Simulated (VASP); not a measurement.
# Si3Cl2 (P-42_1m) in VASP: notebook

The runs below take Si3Cl2 through single point, with PBE.

Program: VASP 6.6.1. These are calculated values, not measurements. Logs are shortened: lines on timing, memory, paths and dates and some standing lists are left out, and cuts for length are marked.

### 1 The cell of the first run

The structure is tetragonal, space group P-42_1m (No. 113). Conventional cell: a = 5.953 Å, b = 5.953 Å, c = 5.573 Å, α = 90.00°, β = 90.00°, γ = 90.00°. Within 3.3 Å of Si (site symmetry -4) lie 4 Si at 2.50 Å and 4 Cl at 3.27 Å. Si (site symmetry m) has 1 Cl at 2.13 Å and 3 Si at 2.47 to 2.50 Å within 2.8 Å. Cl (site symmetry m) has 1 Si at 2.13 Å within 2.8 Å.

### 2 Single point, PBE

INCAR

```
  PREC = Accurate
  ENCUT = 500
  EDIFF = 1E-6
  ISMEAR = 0
  SIGMA = 0.1
  LREAL = F
  LASPH = T
  NELM = 120
  ALGO = Normal
  ISIF = 2
  LWAVE = F
  LCHARG = F
  GGA = PE
  NBANDS = 37
  GGA_COMPAT = F
```

KPOINTS

```
Automatic mesh
0
Gamma
  4 2 2
```

POSCAR

```
Si3Cl2
1.0
    0.0000000000      0.0000000000      5.5725751970
    5.9526896165      0.0000000000      0.0000000000
    0.0000000000      5.9526896165      0.0000000000
Si Cl
6 4
Direct
    0.0000000000      0.5000000000      0.5000000000
    1.0000000000      0.0000000000      1.0000000000
    0.8157370206      0.1466615898      0.6466615898
    0.1842629794      0.6466615898      0.8533384102
    0.1842629794      0.3533384102      0.1466615898
    0.8157370206      0.8533384102      0.3533384102
    0.4390830526      0.1879064164      0.6879064164
    0.5609169474      0.6879064164      0.8120935836
    0.5609169474      0.3120935836      0.1879064164
    0.4390830526      0.8120935836      0.3120935836
```

Potentials or basis: VASP PAW PBE potentials, release 64 (Si, Cl).

On the command line:

```sh
$ cat potpaw_PBE.64/Si/POTCAR potpaw_PBE.64/Cl/POTCAR > POTCAR
$ mpirun -np 1 vasp_std > vasp.out
```

OUTCAR:

```text
PREC = Accurate
   ENCUT = 500
   EDIFF = 1E-6
   ISMEAR = 0
   LREAL = F
   LASPH = T
   NELM = 120
   ISIF = 2
   GGA = PE

 ion  position               nearest neighbor table
   1  0.000  0.500  0.500-   3 2.50   4 2.50   5 2.50   6 2.50
   2  0.000  0.000  0.000-   3 2.50   4 2.50   5 2.50   6 2.50
   3  0.816  0.147  0.647-   7 2.13   6 2.47   1 2.50   2 2.50
   4  0.184  0.647  0.853-   8 2.13   5 2.47   1 2.50   2 2.50
   5  0.184  0.353  0.147-   9 2.13   4 2.47   1 2.50   2 2.50
   6  0.816  0.853  0.353-  10 2.13   3 2.47   1 2.50   2 2.50
   7  0.439  0.188  0.688-   3 2.13
   8  0.561  0.688  0.812-   4 2.13
   9  0.561  0.312  0.188-   5 2.13
  10  0.439  0.812  0.312-   6 2.13

  LATTYP: Found a simple tetragonal cell.
 ALAT       =     5.9526896165
 C/A-ratio  =     0.9361440888

  Lattice vectors:

 A1 = (   5.9526896165,   0.0000000000,   0.0000000000)
 A2 = (   0.0000000000,   5.9526896165,   0.0000000000)
 A3 = (   0.0000000000,   0.0000000000,   5.5725751970)

Analysis of symmetry for initial positions (statically):
=====================================================================
 Subroutine PRICEL returns:
 Original cell was already a primitive cell.

 Routine SETGRP: Setting up the symmetry group for a
 simple tetragonal supercell.

 Subroutine GETGRP returns: Found  8 space group operations
 (whereof  4 operations were pure point group operations)
 out of a pool of 16 trial point group operations.

The static configuration has the point symmetry S_4 .
 The point group associated with its full space group is D_2d.

Analysis of symmetry for dynamics (positions and initial velocities):
=====================================================================
 Subroutine PRICEL returns:
 Original cell was already a primitive cell.

 Routine SETGRP: Setting up the symmetry group for a
 simple tetragonal supercell.

 Subroutine GETGRP returns: Found  8 space group operations
 (whereof  4 operations were pure point group operations)
 out of a pool of 16 trial point group operations.

The dynamic configuration has the point symmetry S_4 .
 The point group associated with its full space group is D_2d.

 Subroutine INISYM returns: Found  8 space group operations
 (whereof  4 operations are pure point group operations),
 and found     1 'primitive' translations

----------------------------------------------------------------------------------------

                                     Primitive cell

  volume of cell :     197.4615

  direct lattice vectors                    reciprocal lattice vectors
     0.000000000  0.000000000  5.572575197     0.000000000  0.000000000  0.179450248
     5.952689616  0.000000000  0.000000000     0.167991289  0.000000000  0.000000000
     0.000000000  5.952689616  0.000000000     0.000000000  0.167991289  0.000000000

  length of vectors
     5.572575197  5.952689616  5.952689616     0.179450248  0.167991289  0.167991289

  position of ions in fractional coordinates (direct lattice)
     0.000000000  0.500000000  0.500000000
     0.000000000  0.000000000  0.000000000
     0.815737021  0.146661590  0.646661590
     0.184262979  0.646661590  0.853338410
     0.184262979  0.353338410  0.146661590
     0.815737021  0.853338410  0.353338410
     0.439083053  0.187906416  0.687906416
     0.560916947  0.687906416  0.812093584
     0.560916947  0.312093584  0.187906416
     0.439083053  0.812093584  0.312093584

  ion indices of the primitive-cell ions
   primitive index   ion index
                 1           1
                 2           2
                 3           3
                 4           4
                 5           5
                 6           6
                 7           7
                 8           8
                 9           9
                10          10

----------------------------------------------------------------------------------------

 KPOINTS: Automatic mesh

Automatic generation of k-mesh.
 Grid dimensions read from file:
 generate k-points for:    4    2    2

 Generating k-lattice:

  Cartesian coordinates                     Fractional coordinates (reciprocal lattice)
     0.000000000  0.000000000  0.044862562     0.250000000  0.000000000  0.000000000
     0.083995644  0.000000000  0.000000000     0.000000000  0.500000000  0.000000000
     0.000000000  0.083995644  0.000000000     0.000000000  0.000000000  0.500000000

  Length of vectors
     0.044862562  0.083995644  0.083995644

  Shift w.r.t. Gamma in fractional coordinates (k-lattice)
     0.000000000  0.000000000  0.000000000

 Subroutine IBZKPT returns following result:
 ===========================================

 Found      9 irreducible k-points:

 Following reciprocal coordinates:
            Coordinates               Weight
  0.000000  0.000000  0.000000      1.000000
  0.250000  0.000000  0.000000      2.000000
  0.500000  0.000000  0.000000      1.000000
  0.000000  0.500000  0.000000      2.000000
[... 39 lines left out ...]
  Fermi-wavevector in a.u.,A,eV,Ry     =   1.049337  1.982960 14.981496  1.101109
  Thomas-Fermi vector in A             =   2.184296
   LORBIT       =      0    0 simple, 1 ext, 2 COOP (PROOUT), +10 PAW based schemes
   GGA     = PE    functional components
   LHFCALC =     F    Hartree Fock is set to
   AEXX    =    0.0000 exact exchange contribution
   IVDW    =     0    specifies the selected vdW correction
   LEPSILON=     F    determine dielectric tensor
   LRPA    =     F    only Hartree local field effects (RPA)
 non-spin polarized calculation
 Gauss-broadening in eV      SIGMA  =   0.10
  energy-cutoff  :      500.00
  volume of cell :      197.46
 maximum number of plane-waves:      5056
 NGX is ok and might be reduce to    42
   NGX = 21   NGY = 21   NGZ = 21

 number of electron      51.9999993 magnetization

 Free energy of the ion-electron system (eV)
  ---------------------------------------------------
  ext. energy  EPLUGINS =         0.00000000
  ---------------------------------------------------
  free energy    TOTEN  =       -42.33151293 eV

  energy without entropy =      -42.33130444  energy(sigma->0) =      -42.33140869

 E-fermi :   5.4802     XC(G=0):  -9.6041

 val. band max:        5.2925039001   @ k =   0.5000   0.0000   0.0000
 cond. band min:       5.6678013587   @ k =   0.5000   0.0000   0.0000
 fundamental gap:      0.3752974586
 Fermi energy:         5.4801526281

 k-point     1 :       0.0000    0.0000    0.0000
  band No.  band energies     occupation
      1     -11.4660      2.00000
      2     -10.4769      2.00000
      3     -10.4769      2.00000
      4     -10.1643      2.00000
      5      -4.5337      2.00000
      6      -3.7662      2.00000
[... 29 lines left out ...]
     36      11.2451      0.00000
     37      11.3950      0.00000

 k-point     2 :       0.2500    0.0000    0.0000
  band No.  band energies     occupation
      1     -11.4390      2.00000
      2     -10.4664      2.00000
      3     -10.4664      2.00000
      4     -10.1562      2.00000
      5      -5.2782      2.00000
      6      -2.9086      2.00000
[... 29 lines left out ...]
     36      11.1665      0.00000
     37      11.1674      0.00000

 k-point     3 :       0.5000    0.0000    0.0000
  band No.  band energies     occupation
      1     -11.4113      2.00000
      2     -10.4557      2.00000
      3     -10.4557      2.00000
      4     -10.1482      2.00000
      5      -5.6687      2.00000
      6      -2.5354      2.00000
[... 29 lines left out ...]
     36      10.6708      0.00000
     37      10.7503      0.00000
[... 161 lines left out ...]
 k-point     8 :       0.2500    0.5000    0.5000
  band No.  band energies     occupation
      1     -10.8124      2.00000
      2     -10.8124      2.00000
      3     -10.5344      2.00000
      4     -10.5344      2.00000
      5      -3.6958      2.00000
      6      -3.6958      2.00000
[... 29 lines left out ...]
     36      10.4631      0.00000
     37      10.5744      0.00000

 k-point     9 :       0.5000    0.5000    0.5000
  band No.  band energies     occupation
      1     -10.7974      2.00000
      2     -10.7974      2.00000
      3     -10.5185      2.00000
      4     -10.5185      2.00000
      5      -3.9689      2.00000
      6      -3.9689      2.00000
[... 29 lines left out ...]
     36      10.4352      0.00000
     37      11.1216      0.00000

------------------------ aborting loop because EDIFF is reached ----------------------------------------

  FORCE on cell =-STRESS in cart. coord.  units (eV):
  Direction    XX          YY          ZZ          XY          YZ          ZX
  --------------------------------------------------------------------------------------
  -------------------------------------------------------------------------------------
  Total        0.1261752      0.1261752     -0.3522877      0.0000000     -0.0000000     -0.0000000
  in kB        1.0237693      1.0237693     -2.8584175      0.0000000     -0.0000000     -0.0000000
  external PRESSURE =      -0.2702930 kB  Pullay stress =       0.0000000 kB

 VOLUME and BASIS-vectors are now :
 -----------------------------------------------------------------------------
  energy-cutoff  :      500.00
  volume of cell :      197.46
      direct lattice vectors                 reciprocal lattice vectors
     0.000000000  0.000000000  5.572575197     0.000000000  0.000000000  0.179450248
     5.952689616  0.000000000  0.000000000     0.167991289  0.000000000  0.000000000
     0.000000000  5.952689616  0.000000000     0.000000000  0.167991289  0.000000000

 POSITION                                       TOTAL-FORCE (eV/Angst)
 -----------------------------------------------------------------------------------
      2.97634      2.97634      0.00000         0.000000      0.000000     -0.000000
      0.00000      0.00000      0.00000         0.000000      0.000000     -0.000000
      0.87303      3.84938      4.54576         0.019580      0.019580     -0.013565
      3.84938      5.07966      1.02682         0.019580     -0.019580      0.013565
      2.10331      0.87303      1.02682        -0.019580      0.019580      0.013565
      5.07966      2.10331      4.54576        -0.019580     -0.019580     -0.013565
      1.11855      4.09489      2.44682        -0.004716     -0.004716     -0.017443
      4.09489      4.83414      3.12575        -0.004716      0.004716      0.017443
      1.85780      1.11855      3.12575         0.004716     -0.004716      0.017443
      4.83414      1.85780      2.44682         0.004716      0.004716     -0.017443
 -----------------------------------------------------------------------------------
    total drift:                               -0.000000      0.000000      0.000000

  FREE ENERGIE OF THE ION-ELECTRON SYSTEM (eV)
  ---------------------------------------------------
  free  energy   TOTEN  =       -42.3315129333 eV

  energy  without entropy=      -42.3313044385  energy(sigma->0) =      -42.33140869
```

Wall time 2.2 min (1 thread of Intel Xeon 8481C, shared host); peak memory 0.29 GiB.

What came out:

- Free energy: -42.3315 eV
- Pressure: 0.0 GPa
- Largest force: 0.031 eV/Å
- Band gap on the k mesh: 0.38 eV

Forces in eV/Å, atoms in the order of the input:
```
Si   0.000  0.000  0.000
Si   0.000  0.000  0.000
Si   0.020  0.020 -0.014
Si   0.020 -0.020  0.014
Si  -0.020  0.020  0.014
Si  -0.020 -0.020 -0.014
Cl  -0.005 -0.005 -0.017
Cl  -0.005  0.005  0.017
Cl   0.005 -0.005  0.017
Cl   0.005  0.005 -0.017
```

Levels at points of the mesh, in eV from the valence-band top:
```
           k point  band 22  band 23  band 24  band 25  band 26  band 27  band 28  band 29  band 30  band 31
(0.00, 0.00, 0.00)    -1.80    -1.66    -1.66    -1.41    -1.16     1.40     1.65     2.46     2.46     3.50
(0.50, 0.00, 0.00)    -2.10    -1.76    -1.54    -1.54     0.00     0.38     1.89     1.89     2.64     3.31
(0.00, 0.50, 0.00)    -2.03    -1.44    -1.44    -1.33    -1.33     2.08     2.08     3.11     3.11     3.34
(0.50, 0.50, 0.00)    -1.99    -1.93    -1.93    -0.66    -0.66     1.59     1.59     2.17     2.17     2.85
(0.00, 0.50, 0.50)    -1.77    -1.27    -1.27    -1.03    -1.03     0.86     0.86     2.76     2.76     3.78
(0.50, 0.50, 0.50)    -2.09    -1.69    -1.69    -1.68    -1.68     1.59     1.59     1.65     1.65     2.10
```

Caveat: the k points lie up to 0.53 Å⁻¹ apart.

### 3 Single point, PBE (20.93 Å³/atom)

This run uses another cell than the first one, of 20.93 Å³/atom.

INCAR

```
  ALGO = Normal
  EDIFF = 1E-6
  ENCUT = 500
  GGA = PE
  GGA_COMPAT = F
  ISIF = 2
  ISMEAR = 0
  LASPH = T
  LCHARG = T
  LELF = T
  LREAL = F
  LVHAR = T
  LWAVE = F
  NBANDS = 37
  NELM = 120
  PREC = Accurate
  SIGMA = 0.02
```

KPOINTS

```
k-points
0
Gamma
  6 6 6
```

POSCAR

```
Si3Cl2
1.0
    6.0185237276      0.0000000000      0.0000000000
    0.0000000000      6.0185237276      0.0000000000
    0.0000000000      0.0000000000      5.7784096263
Si Cl
6 4
Direct
    0.5000000000      0.5000000000      0.0000000000
    0.0000000000      0.0000000000      0.0000000000
    0.1464619256      0.6464619256      0.8180731750
    0.6464619256      0.8535380744      0.1819268250
    0.3535380744      0.1464619256      0.1819268250
    0.8535380744      0.3535380744      0.8180731750
    0.1878923042      0.6878923042      0.4571434462
    0.6878923042      0.8121076958      0.5428565538
    0.3121076958      0.1878923042      0.5428565538
    0.8121076958      0.3121076958      0.4571434462
```

Potentials or basis: VASP PAW PBE potentials, release 64 (Si, Cl).

On the command line:

```sh
$ cat potpaw_PBE.64/Si/POTCAR potpaw_PBE.64/Cl/POTCAR > POTCAR
$ mpirun -np 1 vasp_std > vasp.out
```

Wall time 2.9 min (1 thread of Oxide Virtual Turin-like, shared host); peak memory 0.38 GiB.

It converged, with:

* Free energy: -42.3560 eV
* Pressure: -1.9 GPa
* Largest force: 0.042 eV/Å
* Band gap on the k mesh: 0.49 eV

Forces in eV/Å, atoms in the order of the input:
```
Si   0.000  0.000  0.000
Si   0.000  0.000  0.000
Si   0.004  0.004 -0.036
Si   0.004 -0.004  0.036
Si  -0.004  0.004  0.036
Si  -0.004 -0.004 -0.036
Cl  -0.008 -0.008  0.041
Cl  -0.008  0.008 -0.041
Cl   0.008 -0.008 -0.041
Cl   0.008  0.008  0.041
```

Stress tensor (GPa, compression positive):
```
-1.88  0.00  0.00
 0.00 -1.88  0.00
 0.00  0.00 -2.07
```

Levels at points of the mesh, in eV from the valence-band top:
```
           k point  band 23  band 24  band 25  band 26  band 27  band 28  band 29  band 30
(0.00, 0.00, 0.00)    -1.39    -1.25    -1.25    -0.95     1.54     1.60     2.61     2.61
(0.50, 0.00, 0.00)    -1.24    -1.24    -1.05    -1.05     2.18     2.18     3.24     3.24
(0.50, 0.50, 0.00)    -1.07    -1.07    -0.84    -0.84     0.87     0.87     2.95     2.95
(0.00, 0.00, 0.50)    -1.41    -1.28    -1.28     0.00     0.49     2.11     2.11     2.81
(0.50, 0.00, 0.50)    -1.57    -1.57    -0.52    -0.52     1.81     1.81     2.33     2.33
(0.50, 0.50, 0.50)    -1.43    -1.43    -1.34    -1.34     1.66     1.66     1.93     1.93
```

A k mesh can miss the band edges.

### 4 Single point, PBE (21.72 Å³/atom)

This run uses another cell than the first one, of 21.72 Å³/atom.

INCAR

```
PREC     = Accurate       # precision mode
ENCUT    = 500            # plane-wave cutoff, eV
EDIFF    = 1E-6           # SCF threshold, eV
ISMEAR   = 0              # smearing method
SIGMA    = 0.02           # smearing width, eV
LREAL    = False          # projectors in reciprocal space
LASPH    = True           # aspherical terms in the spheres
NELM     = 120            # most SCF steps
ALGO     = Normal         # electronic algorithm
ISIF     = 2              # what is computed and relaxed
LWAVE    = False          # write WAVECAR
LCHARG   = False          # write CHGCAR
GGA      = PE             # functional
NBANDS   = 37             # bands
GGA_COMPAT= False
```

KPOINTS

```
regular mesh
0
Gamma
  6 6 6
```

POSCAR

```
Si3Cl2
1.0
    6.0294501363      0.0000000000      0.0000000000
    0.0000000000      6.0294501363      0.0000000000
    0.0000000000      0.0000000000      5.9747492521
Si Cl
6 4
Direct
    0.5000000000      0.5000000000      0.0000000000
    0.0000000000      0.0000000000      0.0000000000
    0.1464913536      0.6464913536      0.8225032773
    0.6464913536      0.8535086464      0.1774967227
    0.3535086464      0.1464913536      0.1774967227
    0.8535086464      0.3535086464      0.8225032773
    0.1879548876      0.6879548876      0.4764035804
    0.6879548876      0.8120451124      0.5235964196
    0.3120451124      0.1879548876      0.5235964196
    0.8120451124      0.3120451124      0.4764035804
```

On the command line:

```sh
$ cat potpaw_PBE.64/Si/POTCAR potpaw_PBE.64/Cl/POTCAR > POTCAR
$ mpirun -np 1 vasp_std > vasp.out
```

It took 3.3 min on 1 thread of Oxide Virtual Turin-like, shared host; peak memory 0.41 GiB.

The run converged. Its results:

```yaml
Free_energy: -42.2653 eV
Pressure: -2.0 GPa
Largest_force: 0.049 eV/Å
Band_gap_on_the_k_mesh: 0.61 eV
```

Forces on the atoms (eV/Å):
```
Si   0.000  0.000  0.000
Si   0.000  0.000  0.000
Si   0.008  0.008 -0.031
Si   0.008 -0.008  0.031
Si  -0.008  0.008  0.031
Si  -0.008 -0.008 -0.031
Cl  -0.011 -0.011  0.046
Cl  -0.011  0.011 -0.046
Cl   0.011 -0.011 -0.046
Cl   0.011  0.011  0.046
```

Stress tensor (GPa, compression positive):
```
-1.98  0.00  0.00
 0.00 -1.98  0.00
 0.00  0.00 -2.15
```

Levels at points of the mesh, in eV from the valence-band top:
```
           k point  band 24  band 25  band 26  band 27  band 28  band 29
(0.00, 0.00, 0.00)    -0.90    -0.90    -0.80     1.55     1.77     2.83
(0.50, 0.00, 0.00)    -1.06    -0.65    -0.65     2.32     2.32     3.38
(0.50, 0.50, 0.00)    -0.89    -0.68    -0.68     1.00     1.00     3.11
(0.00, 0.00, 0.50)    -0.95    -0.95     0.00     0.61     2.35     2.35
(0.50, 0.00, 0.50)    -1.23    -0.38    -0.38     2.05     2.05     2.52
(0.50, 0.50, 0.50)    -1.20    -1.05    -1.05     1.71     1.71     2.26
```

A k mesh can miss the band edges.

### 5 Summary

```tsv
cell	k mesh	smearing	gap on the mesh (eV)	pressure (GPa)	largest force (eV/Å)
a = 5.573, b = 5.953, c = 5.953 Å, 10 atoms, atomic positions A	4 × 2 × 2	gaussian 0.1 eV	0.38	0.0	0.03
a = 6.019, b = 6.019, c = 5.778 Å, 10 atoms, atomic positions B	6 × 6 × 6	gaussian 0.02 eV	0.49	-1.9	0.04
a = 6.029, b = 6.029, c = 5.975 Å, 10 atoms, atomic positions C	6 × 6 × 6	gaussian 0.02 eV	0.61	-2.0	0.05
```

Alike in all rows: task single point; level PBE; potentials or basis VASP PAW PBE potentials, release 64 (Si, Cl); no spin polarisation; cutoff (eV) 500.

Caveats: some runs use coarse meshes.

Absolute energies hang on the potentials; compare differences alone.
